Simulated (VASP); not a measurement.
Set up this calculation in VASP 6.6.1, as the native input.

| Item | Value |
| --- | --- |
| Task | single point |
| Functional | PBE-based screened hybrid with 35 % exact exchange |
| Potentials or basis | VASP PAW PBE potentials, release 64 (K_sv, Br) |
| Cutoff | 400 eV |
| k mesh | 6 × 6 × 2 |
| Occupations | gaussian, width 0.01 eV |
| Spin | no spin polarisation |
| Dipole correction | no |
| Grid for exact exchange (PRECFOCK) | Normal |
| Share of exact exchange | 0.35 |
| Further INCAR settings | ALGO = Normal; EDIFF = 1e-06; NBANDS = 24 |
| Screening parameter | 0.3 1/Å |

The system is KBr.

```
K Br
1.0
     4.55930    0.00000    0.00000
    -2.27965    3.94847    0.00000
     0.00000    0.00000    8.02006
K Br
2 2
Direct
  0.00000 0.00000 0.00000
  0.00000 0.00000 0.50000
  0.33333 0.66667 0.25000
  0.66667 0.33333 0.75000
```

One way to write it, as run:

POSCAR

```
KBr
1.0
    4.5592982998      0.0000000000      0.0000000000
   -2.2796491499      3.9484681511      0.0000000000
    0.0000000000      0.0000000000      8.0200647660
K Br
2 2
Direct
    0.0000000000      0.0000000000      0.0000000000
    0.0000000000      0.0000000000      0.5000000000
    0.3333333333      0.6666666667      0.2500000000
    0.6666666667      0.3333333333      0.7500000000
```

INCAR.step1

```
ALGO = Normal
EDIFF = 1E-5
ENCUT = 400
GGA = PE
GGA_COMPAT = F
ISIF = 2
ISMEAR = 0
LASPH = T
LCHARG = F
LREAL = F
LWAVE = T
NBANDS = 24
NELM = 120
PREC = Accurate
SIGMA = 0.01
```

INCAR.step2

```
AEXX = 0.35
ALGO = Normal
EDIFF = 1E-6
ENCUT = 400
GGA = PE
GGA_COMPAT = F
HFSCREEN = 0.3
ISIF = 2
ISMEAR = 0
ISTART = 1
LASPH = T
LCHARG = F
LHFCALC = T
LREAL = F
LWAVE = F
NBANDS = 24
NELM = 120
PREC = Accurate
PRECFOCK = Normal
SIGMA = 0.01
```

KPOINTS

```
k-points
0
Gamma
  6 6 2
```

Potentials or basis: VASP PAW PBE potentials, release 64 (K_sv, Br).

Command:

```bash
$ cat potpaw_PBE.64/K_sv/POTCAR potpaw_PBE.64/Br/POTCAR > POTCAR
$ cp INCAR.step1 INCAR
$ mpirun -np 1 vasp_std > vasp.out
$ cp INCAR.step2 INCAR
$ mpirun -np 1 vasp_std > vasp.out
```

It gave:

```json
{
 "Pressure": "0.3 GPa",
 "Band gap on the k mesh": "5.67 eV"
}
```

Caveat: the PAW data sets were made with another functional, which shifts forces and pressure a little.

Run time: 49 min on 1 thread of Intel(R) Xeon(R) Platinum 8259CL CPU @ 2.50GHz (Skylake/Cascade Lake) (shared host), peak memory 0.36 GiB.
